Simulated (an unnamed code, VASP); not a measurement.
**BPF2 in VASP and in the unnamed code**

```
B P F
1.0
     3.27957    0.00000    0.00000
    -1.63978    2.84019    0.00000
     0.00000    0.00000   32.00000
B P F
1 1 2
Direct
  0.33333 0.66667 0.50972
  0.66667 0.33333 0.49011
  0.33333 0.66667 0.55303
  0.66667 0.33333 0.43995
```

Alike in both runs: functional PBE; dispersion D3(BJ); k mesh 9 × 9 × 1; occupations gaussian, width 0.02 eV; no spin polarisation.

The unnamed code relaxed the structure, and its values are those at the end. VASP's run is a single point on that final structure, the one shown.

```csv
,VASP,unnamed code
version,VASP 6.6.1,unnamed code
potentials or method,"VASP PAW PBE potentials, release 64 (B_h, P, F_h)","scalar-relativistic, plane waves, PAW"
plane-wave cutoff (eV),1010,420
valence electrons in the cell,22,22
```

|  | VASP | unnamed code | unnamed code less VASP |
| --- | --- | --- | --- |
| gap on the k mesh at the Fermi level (eV) | 0.92 | 0.92 | +0.003 |
| least direct gap on the mesh (eV) | 0.92 | 0.92 | +0.003 |
| rms of the force components (eV/Å) | 0.037 | 0.000 | -0.0363 |
